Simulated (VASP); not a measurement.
A run of VASP 6.6.1:

POSCAR

```
W
1.0
    2.7193295903      0.0000000000      0.0000000000
   -1.3596647952      2.3550085065      0.0000000000
    0.0000000000      0.0000000000      4.8885270056
W
2
Direct
    0.3333333333      0.6666666667      0.2500000000
    0.6666666667      0.3333333333      0.7500000000
```

The input INCAR.step1:

```
SYSTEM = W
ALGO = Normal ; EDIFF = 1E-4
ENCUT = 520 ; GGA = PE
ISMEAR = -1 ; LASPH = .TRUE.
LCHARG = .FALSE. ; LREAL = .FALSE.
LWAVE = .TRUE. ; NBANDS = 21
NELM = 60 ; PREC = Accurate
SIGMA = 0.1
```

The input INCAR.step2:

```
SYSTEM = W
ALGO = Normal ; EDIFF = 1E-7
ENCUT = 520 ; ISIF = 2
ISMEAR = -1 ; ISTART = 1
LASPH = .TRUE. ; LCHARG = .TRUE.
LELF = .TRUE. ; LMIXTAU = .TRUE.
LREAL = .FALSE. ; LVHAR = .TRUE.
LWAVE = .FALSE. ; METAGGA = R2SCAN
NBANDS = 21 ; NELM = 60
PREC = Accurate ; SIGMA = 0.1
```

File KPOINTS:

```
k-points
0
G
  15 15 7
  0 0 0
```

Potentials or basis: VASP PAW PBE potentials, release 64 (W_sv).

The run is started by

```console
$ cat potpaw_PBE.64/W_sv/POTCAR > POTCAR
$ cp INCAR.step1 INCAR
$ mpirun -np 1 vasp_std > vasp.out
$ cp INCAR.step2 INCAR
$ mpirun -np 1 vasp_std > vasp.out
```

Hardware: 1 thread of Intel(R) Xeon(R) Platinum 8488C (Sapphire Rapids) (shared host).

Problem. Estimate the wall time of this run.

Solution. It took 2.2 min on 1 thread of Intel(R) Xeon(R) Platinum 8488C (Sapphire Rapids), with other jobs on the host, peak memory 0.18 GiB. Counts: k points 108.
